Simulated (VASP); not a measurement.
Input of a VASP 6.6.1 run:

File INCAR:

```
SYSTEM = ScPb
  ALGO = Normal
  EDIFF = 1E-7
  EDIFFG = -0.01
  ENCUT = 600
  GGA = PE
  IBRION = 2
  ISIF = 3
  ISMEAR = 0
  LASPH = .True.
  LCHARG = .False.
  LREAL = .False.
  LWAVE = .False.
  NELM = 100
  NSW = 80
  PREC = Accurate
  SIGMA = 0.0649
```

File KPOINTS:

```
Automatic mesh
0
Gamma
  5 5 5
  0.5 0 0
```

The input POSCAR:

```
ScPb
1.0
    3.5268424000      0.0137927700      0.0197346100
    0.0137927700      3.8296447200      0.0434510800
    0.0197346100      0.0434510800      3.6259914900
Pb Sc
1 1
Direct
    0.0725350000      0.8983830000      0.0418890000
    0.5024890000      0.4326470000      0.5112830000
```

Potentials or basis: VASP PAW PBE potentials, release 64 (Pb_d, Sc_sv).

Launch:

```sh
$ cat potpaw_PBE.64/Pb_d/POTCAR potpaw_PBE.64/Sc_sv/POTCAR > POTCAR
$ mpirun -np 1 vasp_std > vasp.out
```

(1) What does it give for the space group after relaxing (to 0.1 Å)?

(2) Estimate the relaxed cell.

(3) What does it give for the band gap on the k mesh?

## Answers

(1) P-1 (No. 2).

(2) a = 3.474 Å, b = 4.108 Å, c = 3.728 Å, α = 99.11°, β = 78.92°, γ = 100.03°.

(3) zero (an odd number of electrons rules out a gap without spin polarisation).

Caveat: spin-orbit coupling is left out, which moves the levels of the heavy elements.

Timing: the PBE cell relaxation behind this (2 atoms in its input) took 14 min of wall time on one MPI rank of AMD EPYC 9R45 (Zen 5). The host was shared, so the time is rough.
